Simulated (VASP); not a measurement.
# SiRu: single point with PBEsol

Crystal: SiRu.

```
Ru Si
1.0
     2.91612    0.00000    0.00000
     0.00000    2.91612    0.00000
     0.00000    0.00000    2.91612
Ru Si
1 1
Direct
  0.00000 0.00000 0.00000
  0.50000 0.50000 0.50000
```

```yaml
Program: VASP 6.6.1
Task: single point
Functional: PBEsol
Potentials_or_basis: VASP PAW PBE potentials, release 64 (Ru_pv, Si)
Cutoff: 500 eV
k_mesh: 6 × 6 × 6
Occupations: fermi-dirac, width 0.05 eV
Spin: no spin polarisation
```

```json
{
 "Pressure": "-1.0 GPa",
 "Band gap on the k mesh": "zero (band 9 reaches 14.08 eV, above the bottom of band 10 at 13.78 eV)"
}
```

Levels at points of the mesh, in eV from the Fermi level:
| k point | band 6 | band 7 | band 8 | band 9 | band 10 | band 11 | band 12 | band 13 |
| --- | --- | --- | --- | --- | --- | --- | --- | --- |
| (0.00, 0.00, 0.00) | -5.67 | -1.40 | -1.40 | -1.40 | 2.19 | 2.19 | 2.19 | 8.97 |
| (0.50, 0.00, 0.00) | -4.69 | -3.83 | -3.83 | -1.06 | 0.67 | 4.97 | 8.47 | 8.47 |
| (0.50, 0.50, 0.00) | -4.72 | -4.72 | -2.99 | -2.99 | 0.16 | 2.86 | 3.94 | 5.54 |
| (0.50, 0.50, 0.50) | -7.60 | -3.62 | 0.27 | 0.27 | 2.30 | 2.30 | 2.30 | 6.01 |

Wall time 3.6 s on 1 thread of Intel(R) Xeon(R) Platinum 8559C (Emerald Rapids), on a shared host, peak memory 0.14 GiB.

Caveat: the PAW data sets were made with another functional, which shifts forces and pressure a little.
